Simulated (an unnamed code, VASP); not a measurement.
## AgI in VASP and in the unnamed code

POSCAR

```
AgI
1.0
    4.6276173980      0.0000000000      0.0000000000
   -2.3138086990      4.0277730911      0.0000000000
    0.0000000000      0.0000000000      7.5992967090
Ag I
2 2
Direct
    0.3331736915      0.6663473829      0.0002502471
    0.6668263085      0.3336526171      0.5002502471
    0.3342816631      0.6685633263      0.3747497529
    0.6657183369      0.3314366737      0.8747497529
```

File INCAR.step1:

```
ALGO = Normal
EDIFF = 1E-5
ENCUT = 550
GGA = PE
GGA_COMPAT = False
ISMEAR = 0
LASPH = True
LCHARG = False
LREAL = False
LWAVE = True
NBANDS = 26
NELM = 120
PREC = Accurate
SIGMA = 0.01
```

File INCAR.step2:

```
ALGO = Normal
EDIFF = 1E-6
ENCUT = 550
GGA_COMPAT = False
ISIF = 2
ISMEAR = 0
ISTART = 1
LASPH = True
LCHARG = False
LMIXTAU = True
LREAL = False
LWAVE = False
METAGGA = R2SCAN
NBANDS = 26
NELM = 120
PREC = Accurate
SIGMA = 0.01
```

File KPOINTS:

```
k-points
0
Gamma
  6 6 4
```

Input for the unnamed code:

```yaml
crystal:
  lattice:
    - [4.627617398, 0.0, 0.0]
    - [-2.313808699, 4.0277730911, 0.0]
    - [0.0, 0.0, 7.599296709]
  atoms:
    - { symbol: Ag, position: [0.3331736915, 0.6663473829, 0.0002502471] }
    - { symbol: Ag, position: [0.6668263085, 0.3336526171, 0.5002502471] }
    - { symbol: I, position: [0.3342816631, 0.6685633263, 0.3747497529] }
    - { symbol: I, position: [0.6657183369, 0.3314366737, 0.8747497529] }
kpoints:
  mp_grid: { grid: [6, 6, 4] }
  band_path:
    path:
      - [0.0, 0.0, 0.0]
      - [0.5, 0.0, 0.0]
      - [0.3333333333, 0.3333333333, 0.0]
      - [0.0, 0.0, 0.5]
      - [0.5, 0.0, 0.5]
      - [0.3333333333, 0.3333333333, 0.5]
    npoints: 1
hamiltonian:
  xc: r2scan
scf:
  occupations: { method: fixed }
  n_extra_bands: 5
output:
  forces: true
  stress: true
  eigenvalues: true
```

Change from the starting cell: uniaxial_x strain -0.5%.

Alike in both runs: task single point; functional r2SCAN; k mesh 6 × 6 × 4; no spin polarisation.

```csv
,VASP,unnamed code
version,VASP 6.6.1,unnamed code
potentials or method,"VASP PAW PBE potentials, release 64 (Ag, I)","plane waves, PAW"
plane-wave cutoff (eV),550,500
occupations,"gaussian, width 0.01 eV",fixed
valence electrons in the cell,36,72
```

The unnamed code gave:

```
gap on the k mesh at the Fermi level (eV) : 1.86
pressure (GPa)                            : 0.1
```

Problem. What did VASP give for the same quantities?

Solution. gap on the k mesh at the Fermi level (eV): 1.82; pressure (GPa): 0.0.

VASP's potentials were made for PBE, not for r2SCAN. VASP's potentials hold 36 valence electrons a cell and the unnamed code's 72, so a difference there can come from the potentials and not from the codes.

Spin-orbit coupling is off throughout.

How long it took:

- unnamed code: 43 s of wall time on 2 threads (processor not recorded), started by `dft run input.yaml --threads 2 --pin off --max-ram 2211MiB --backend cpu --events-out ev --progress --plain --runs-dir out`.

Each time is that of a single run on a shared host, so it is rough. A run may also have computed things that aren't shown. The unnamed code was a development build. These times show the scale of the cost.
